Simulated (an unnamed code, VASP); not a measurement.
**One calculation of As, two programs**

```
CELL_PARAMETERS angstrom
1.87999 1.08541 3.32765
-1.87999 1.08541 3.32765
0.00000 -2.17082 3.32765
ATOMIC_POSITIONS crystal
As 0.76951 0.76951 0.76951
As 0.23049 0.23049 0.23049
```

Alike in both runs: task single point; functional LDA; k mesh 10 × 10 × 10; no spin polarisation.

|  | VASP | unnamed code |
| --- | --- | --- |
| version | VASP 6.6.1 | unnamed code |
| potentials or method | VASP PAW LDA potentials, release 64 (As), cutoff 500 eV | plane waves (420 eV) with PAW, scalar-relativistic |
| occupations | methfessel-paxton of order 1, width 0.3 eV | cold, width 0.3 eV |
| valence electrons in the cell | 10 | 30 |

|  | VASP | unnamed code | unnamed code less VASP |
| --- | --- | --- | --- |
| pressure (GPa) | 0.5 | 0.0 | -0.50 |
| traceless stress, the component that is largest in VASP (GPa) | -0.20 | 0.05 | +0.257 |

LDA's correlation is that of Perdew and Zunger in VASP and of Perdew and Wang (1992) in the unnamed code. VASP's potentials hold 10 valence electrons a cell and the unnamed code's 30, so a difference there can come from the potentials and not from the codes.

Run times:

|  | VASP | unnamed code |
| --- | --- | --- |
| wall time | not given | 2.4 s |
| run on | 1 core | 2 threads |
| processor | AMD EPYC 9R45 (Zen 5) | Arm Neoverse V1 |
| launch command | `mpirun -np 1 vasp_std > vasp.out` | `dft run input.yaml --threads 2 --pin off --max-ram 5120MiB --backend cpu --events-out ev --progress --plain --runs-dir out` |

Each run was timed once on a shared host, so it is rough. A time includes anything else that the run computed. The unnamed code was a development build. These times show the scale of the cost.
